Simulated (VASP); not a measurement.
Wanted: the native input for a VASP 6.6.1 run.

```
Task                   : single point
Functional             : PBE
Potentials or basis    : VASP PAW PBE potentials, release 64 (Zr_sv, W_sv)
Cutoff                 : 500 eV
k mesh                 : 6 × 6 × 3
Occupations            : gaussian, width 0.2 eV
Spin                   : no spin polarisation
Dipole correction      : no
Further INCAR settings : ALGO = Normal; EDIFF = 1e-06; NBANDS = 33
```

The structure of Zr3W lies in POSCAR:

```
Zr3W
1.0
    4.6597912058     -0.0000000035      0.0000000000
   -2.3298955999      4.0354975623      0.0000000000
    0.0000000000      0.0000000000      5.3309065549
Zr W
3 1
Direct
    0.3333333333      0.6666666667      0.2823680531
    0.6666666667      0.3333333333      0.9606088673
    0.0000000000      0.0000000000      0.6215327370
    0.0000000000      0.0000000000      0.1215277825
```

The cell was generated, and may not be a known phase.

The input as run:

INCAR

```
SYSTEM = Zr3W
ALGO = Normal
EDIFF = 1E-6
ENCUT = 500
GGA = PE
GGA_COMPAT = .FALSE.
ISIF = 2
ISMEAR = 0
LASPH = .TRUE.
LCHARG = .TRUE.
LELF = .TRUE.
LREAL = .FALSE.
LVHAR = .TRUE.
LWAVE = .FALSE.
NBANDS = 33
NELM = 120
PREC = Accurate
SIGMA = 0.2
```

KPOINTS

```
k-points
0
G
  6 6 3
  0 0 0
```

Potentials or basis: VASP PAW PBE potentials, release 64 (Zr_sv, W_sv).

Command:

```console
$ cat potpaw_PBE.64/Zr_sv/POTCAR potpaw_PBE.64/W_sv/POTCAR > POTCAR
$ mpirun -np 1 vasp_std > vasp.out
```

Results of the run:

The pressure is 0.1 GPa and the largest force is 0.028 eV/Å. The band gap on the k mesh is zero (bands 25 and 26 overlap by 0.51 eV).

Caveat: the k points lie up to 0.39 Å⁻¹ apart, too coarse for converged energies and pressures of a metal; spin-orbit coupling is left out, which moves the levels of the heavy elements.

Run time: 76 s on 1 thread of Intel(R) Xeon(R) Processor (Emerald Rapids) (shared host), peak memory 0.24 GiB.
